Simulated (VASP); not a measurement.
Write the native input for VASP 6.6.1 that does the following.

```
Task                   : electric field gradients
Functional             : PBE
Potentials or basis    : VASP PAW PBE potentials, release 64 (V_sv)
Cutoff                 : 520 eV
k mesh                 : 10 × 10 × 10
Occupations            : fermi-dirac, width 0.08 eV
Spin                   : collinear spin, ferromagnetic start
Starting moments       : [1.5, 1.5] μB
Dipole correction      : no
Further INCAR settings : ALGO = Normal; EDIFF = 1e-08; NBANDS = 24
```

The structure of V lies in POSCAR:

```
V
1.0
    0.0820043173      2.7744794022      2.7744794022
    2.7744794022      0.0820043173      2.7744794022
    2.7744794022      2.7744794022      0.0820043173
V
2
Direct
    0.0000000000      0.0000000000      0.0000000000
    0.2500000000      0.2500000000      0.2500000000
```

This cell differs from its parent crystal: equal xy, yz and zx shear strains of +3 %.

These files were run (other wordings do the same):

INCAR

```
SYSTEM = V
PREC     = Accurate       ! precision mode
ENCUT    = 520            ! plane-wave cutoff, eV
EDIFF    = 1E-8           ! SCF threshold, eV
ISMEAR   = -1             ! smearing method
SIGMA    = 0.08           ! smearing width, eV
LREAL    = .False.        ! projectors in reciprocal space
LASPH    = .True.         ! aspherical terms in the spheres
NELM     = 150            ! most SCF steps
ALGO     = Normal         ! electronic algorithm
ISIF     = 2              ! what is computed and relaxed
LWAVE    = .False.        ! write WAVECAR
LCHARG   = .False.        ! write CHGCAR
ISPIN    = 2              ! spin polarisation
MAGMOM   = 1.5 1.5        ! initial moments
LORBIT   = 11             ! projections on sites
LMAXMIX  = 4              ! l up to which the mixer works
GGA      = PE             ! functional
LEFG     = .True.       
NBANDS   = 24             ! bands
```

KPOINTS

```
regular mesh
0
Gamma
  10 10 10
  0 0 0
```

Potentials or basis: VASP PAW PBE potentials, release 64 (V_sv).

Run with:

```sh
$ cat potpaw_PBE.64/V_sv/POTCAR > POTCAR
$ mpirun -np 1 vasp_std > vasp.out
```

It gave:

```
Pressure                                              : 0.3 GPa
Largest force                                         : 0.575 eV/Å
Net moment                                            : 3.75 μB per cell
Site moments                                          : V +1.70 μB
Largest electric field gradient by atom               : V -2.4 V/Å²
Valence electrons inside the program's atomic spheres : V 11.66
```

Caveat: the cell differs from its parent crystal (equal xy, yz and zx shear strains of +3 %); without QUAD_EFG the Cq values of the log hold for a quadrupole moment of 1 mb, not for the nuclei.

Run time: 4.2 min on 1 thread of Intel Xeon 8481C (shared host), peak memory 0.29 GiB.
